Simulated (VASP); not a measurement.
# KF (Fm-3m) in VASP: single point with PBE

Aim: the single point of KF with PBE.

Program: VASP 6.6.1. These are calculated values, not measurements. Logs are shortened: lines on timing, memory, paths and dates and some standing lists are left out, and cuts for length are marked.

## 1. The cell of the first run

The structure is cubic, space group Fm-3m (No. 225). The conventional cell has a = 4.378 Å, b = 4.378 Å, c = 4.378 Å, α = 90.00°, β = 90.00°, γ = 90.00°. K (site symmetry m-3m) has 6 F at 2.19 Å within 2.9 Å. Within 2.9 Å of F (site symmetry m-3m) lie 6 K at 2.19 Å.

## 2. Single point, PBE

The input, INCAR:

```
SYSTEM = KF
PREC = Accurate
ENCUT = 600
EDIFF = 1E-6
ISMEAR = -4
SIGMA = 0.1
LREAL = .FALSE.
LASPH = .TRUE.
NELM = 120
ALGO = Normal
ISIF = 2
LWAVE = .FALSE.
LCHARG = .TRUE.
GGA = PE
LELF = .TRUE.
LVHAR = .TRUE.
NBANDS = 15
GGA_COMPAT = .FALSE.
```

The input, KPOINTS:

```
Automatic mesh
0
G
  9 9 9
  0 0 0
```

The input, POSCAR:

```
KF
1.0
    0.0000000000      2.1891035368      2.1891035368
    2.1891035368      0.0000000000      2.1891035368
    2.1891035368      2.1891035368      0.0000000000
K F
1 1
Direct
    0.0000000000      0.0000000000      0.0000000000
    0.5000000000      0.5000000000      0.5000000000
```

Potentials or basis: VASP PAW PBE potentials, release 64 (K_sv, F).

The run is started by

```console
$ cat potpaw_PBE.64/K_sv/POTCAR potpaw_PBE.64/F/POTCAR > POTCAR
$ mpirun -np 1 vasp_std > vasp.out
```

OUTCAR:

```text
SYSTEM = KF
   PREC = Accurate
   ENCUT = 600
   EDIFF = 1E-6
   ISMEAR = -4
   LREAL = .FALSE.
   LASPH = .TRUE.
   NELM = 120
   ISIF = 2
   GGA = PE

 ion  position               nearest neighbor table
   1  0.000  0.000  0.000-   2 2.19   2 2.19   2 2.19   2 2.19   2 2.19   2 2.19
   2  0.500  0.500  0.500-   1 2.19   1 2.19   1 2.19   1 2.19   1 2.19   1 2.19

  LATTYP: Found a face centered cubic cell.
 ALAT       =     4.3782070736

  Lattice vectors:

 A1 = (   0.0000000000,   2.1891035368,   2.1891035368)
 A2 = (   2.1891035368,   0.0000000000,   2.1891035368)
 A3 = (   2.1891035368,   2.1891035368,   0.0000000000)

Analysis of symmetry for initial positions (statically):
=====================================================================
 Subroutine PRICEL returns:
 Original cell was already a primitive cell.

 Routine SETGRP: Setting up the symmetry group for a
 face centered cubic supercell.

 Subroutine GETGRP returns: Found 48 space group operations
 (whereof 48 operations were pure point group operations)
 out of a pool of 48 trial point group operations.

The static configuration has the point symmetry O_h .

Analysis of symmetry for dynamics (positions and initial velocities):
=====================================================================
 Subroutine PRICEL returns:
 Original cell was already a primitive cell.

 Routine SETGRP: Setting up the symmetry group for a
 face centered cubic supercell.

 Subroutine GETGRP returns: Found 48 space group operations
 (whereof 48 operations were pure point group operations)
 out of a pool of 48 trial point group operations.

The dynamic configuration has the point symmetry O_h .

 Subroutine INISYM returns: Found 48 space group operations
 (whereof 48 operations are pure point group operations),
 and found     1 'primitive' translations

----------------------------------------------------------------------------------------

                                     Primitive cell

  volume of cell :      20.9811

  direct lattice vectors                    reciprocal lattice vectors
     0.000000000  2.189103537  2.189103537    -0.228403998  0.228403998  0.228403998
     2.189103537  0.000000000  2.189103537     0.228403998 -0.228403998  0.228403998
     2.189103537  2.189103537  0.000000000     0.228403998  0.228403998 -0.228403998

  length of vectors
     3.095859911  3.095859911  3.095859911     0.395607329  0.395607329  0.395607329
[... 93 lines left out ...]
   PSTRESS=    0.0 pullay stress
   NELECT =      16.0000    total number of electrons
   NUPDOWN=      -1.0000    fix difference up-down
   EMIN   =  10.00;   EMAX   =-10.00  energy-range for DOS
   EFERMI =   0.00;   METHOD = LEGACY
   ISMEAR =    -4;   SIGMA  =   0.10  broadening in eV -4-tet -1-fermi 0-gaus
   EFERMI_NEDOS =   21; number of points for ismear=-14 and -15
   IALGO  =     38    algorithm
   IMIX   =      4    mixing-type and parameters
     AMIX     =   0.40;   BMIX     =  1.00
     AMIX_MAG =   1.60;   BMIX_MAG =  1.00
  volume/ion in A,a.u.               =      10.49        70.79
  Fermi-wavevector in a.u.,A,eV,Ry     =   1.495679  2.826424 30.437008  2.237057
  Thomas-Fermi vector in A             =   2.607793
   LORBIT       =      0    0 simple, 1 ext, 2 COOP (PROOUT), +10 PAW based schemes
   GGA     = PE    functional components
   LHFCALC =     F    Hartree Fock is set to
   AEXX    =    0.0000 exact exchange contribution
   IVDW    =     0    specifies the selected vdW correction
   LEPSILON=     F    determine dielectric tensor
   LRPA    =     F    only Hartree local field effects (RPA)
 non-spin polarized calculation
 Fermi weights with tetrahedron method witout Bloechl corrections
  energy-cutoff  :      600.00
  volume of cell :       20.98
 maximum number of plane-waves:       725
 NGX is ok and might be reduce to    28

 number of electron      15.9999999 magnetization

 Free energy of the ion-electron system (eV)
  ---------------------------------------------------
  ext. energy  EPLUGINS =         0.00000000
  ---------------------------------------------------
  free energy    TOTEN  =        -5.39242111 eV

  energy without entropy =       -5.39242111  energy(sigma->0) =       -5.39242111

 E-fermi :   0.9322     XC(G=0): -11.5069

 val. band max:        0.9228377370   @ k =  -0.4444   0.4444   0.0000
 cond. band min:       7.8280489397   @ k =   0.4444   0.4444   0.0000
 fundamental gap:      6.9052112027
 Fermi energy:         0.9322026347

 k-point     1 :       0.0000    0.0000    0.0000
  band No.  band energies     occupation
      1     -25.9938      2.00000
      2     -18.5643      2.00000
      3      -7.6939      2.00000
      4      -7.6939      2.00000
      5      -7.6939      2.00000
      6       0.0153      2.00000
      7       0.0153      2.00000
      8       0.0153      2.00000
      9      10.6887      0.00000
     10      11.7341      0.00000
     11      11.7341      0.00000
     12      11.7341      0.00000
     13      14.4798      0.00000
     14      14.4798      0.00000
[... 401 lines left out ...]
      2     -19.5666      2.00000
      3     -10.4607      2.00000
      4      -8.8394      2.00000
      5      -8.8394      2.00000
      6       0.4692      2.00000
      7       0.4692      2.00000
      8       0.7821      2.00000
      9       7.8280      0.00000
     10      14.1259      0.00000
     11      16.6850      0.00000
     12      17.5740      0.00000
     13      17.9422      0.00000
     14      17.9422      0.00000
     15      24.8077      0.00000

 [... further k-points ...]

------------------------ aborting loop because EDIFF is reached ----------------------------------------

  FORCE on cell =-STRESS in cart. coord.  units (eV):
  Direction    XX          YY          ZZ          XY          YZ          ZX
  --------------------------------------------------------------------------------------
  -------------------------------------------------------------------------------------
  Total       11.9760077     11.9760077     11.9760077      0.0000000      0.0000000      0.0000000
  in kB      914.5211329    914.5211329    914.5211329      0.0000000      0.0000000      0.0000000
  external PRESSURE =     914.5211329 kB  Pullay stress =       0.0000000 kB

 VOLUME and BASIS-vectors are now :
 -----------------------------------------------------------------------------
  energy-cutoff  :      600.00
  volume of cell :       20.98
      direct lattice vectors                 reciprocal lattice vectors
     0.000000000  2.189103537  2.189103537    -0.228403998  0.228403998  0.228403998
     2.189103537  0.000000000  2.189103537     0.228403998 -0.228403998  0.228403998
     2.189103537  2.189103537  0.000000000     0.228403998  0.228403998 -0.228403998

 POSITION                                       TOTAL-FORCE (eV/Angst)
 -----------------------------------------------------------------------------------
      0.00000      0.00000      0.00000         0.000000      0.000000     -0.000000
      2.18910      2.18910      2.18910         0.000000      0.000000      0.000000
 -----------------------------------------------------------------------------------
    total drift:                                0.000000      0.000000      0.000000

  FREE ENERGIE OF THE ION-ELECTRON SYSTEM (eV)
  ---------------------------------------------------
  free  energy   TOTEN  =        -5.3924211084 eV

  energy  without entropy=       -5.3924211084  energy(sigma->0) =       -5.39242111
```

OSZICAR:

```text
N       E                     dE             d eps       ncg     rms          rms(c)
DAV:   1     0.135869044952E+03    0.13587E+03   -0.99171E+03  1050   0.127E+03
DAV:   2    -0.220481261017E+01   -0.13807E+03   -0.12479E+03  1316   0.331E+02
DAV:   3    -0.669743134151E+01   -0.44926E+01   -0.44691E+01  1304   0.556E+01
DAV:   4    -0.678750485431E+01   -0.90074E-01   -0.89981E-01  1282   0.840E+00
DAV:   5    -0.679121776792E+01   -0.37129E-02   -0.37129E-02  1422   0.138E+00    0.129E+01
DAV:   6    -0.538443855328E+01    0.14068E+01   -0.31020E+00  1143   0.263E+01    0.129E+01
DAV:   7    -0.538964958584E+01   -0.52110E-02   -0.17592E-01  1365   0.375E+00    0.753E+00
DAV:   8    -0.539216150628E+01   -0.25119E-02   -0.30624E-02  1351   0.202E+00    0.288E-01
DAV:   9    -0.539230690090E+01   -0.14539E-03   -0.53514E-03  1283   0.844E-01    0.128E-01
DAV:  10    -0.539242397808E+01   -0.11708E-03   -0.80084E-04  1157   0.359E-01    0.602E-02
DAV:  11    -0.539242110929E+01    0.28688E-05   -0.10922E-04  1393   0.124E-01    0.116E-02
DAV:  12    -0.539242110845E+01    0.84742E-09   -0.63665E-06  1192   0.325E-02
   1 F= -.53924211E+01 E0= -.53924211E+01  d E =0.000000E+00
```

Wall time 15 s (1 thread of Intel Xeon (Emerald Rapids), shared host); peak memory 0.16 GiB.

Results:

- Free energy: -5.3924 eV
- Pressure: 91.5 GPa
- Band gap on the k mesh: 6.91 eV (least direct gap 7.05 eV)

Caveat: the cell stands under pressure; an odd mesh through Γ misses points on the zone boundary, where band edges can lie.
